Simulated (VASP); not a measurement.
A run of VASP 6.6.1:

File INCAR:

```
SYSTEM = SmS
ALGO = Normal ; EDIFF = 1E-6
ENCUT = 600 ; GGA = CA
GGA_COMPAT = .False. ; ISIF = 2
ISMEAR = 0 ; ISPIN = 2
LASPH = .True. ; LCHARG = .True.
LDAU = .True. ; LDAUJ = 0.5 0
LDAUL = 3 -1 ; LDAUPRINT = 1
LDAUTYPE = 1 ; LDAUU = 6 0
LELF = .True. ; LMAXMIX = 6
LORBIT = 11 ; LREAL = .False.
LVHAR = .True. ; LWAVE = .False.
MAGMOM = 6.37 -0.06 ; NBANDS = 22
NELM = 200 ; PREC = Accurate
SIGMA = 0.05
```

KPOINTS

```
k-points
0
Gamma
  6 6 6
  0 0 0
```

The input POSCAR:

```
SmS
1.0
    0.0000000000      2.9400006200      2.9400006200
    2.9400006200      0.0000000000      2.9400006200
    2.9400006200      2.9400006200      0.0000000000
Sm S
1 1
Direct
    0.5000000000      0.5000000000      0.5000000000
    0.0000000000      0.0000000000      0.0000000000
```

Potentials or basis: VASP PAW PBE potentials, release 64 (Sm, S).

Launch:

```bash
$ cat potpaw_PBE.64/Sm/POTCAR potpaw_PBE.64/S/POTCAR > POTCAR
$ mpirun -np 1 vasp_std > vasp.out
```

Hardware: 1 thread of Intel(R) Xeon(R) Processor (Emerald Rapids), on a shared host.

Task: How long does it take, and how much memory?

Result: Run time: 76 s on 1 thread of Intel(R) Xeon(R) Processor (Emerald Rapids), with other jobs on the host, peak memory 0.21 GiB. Counts: scf iterations 15, k points 16.
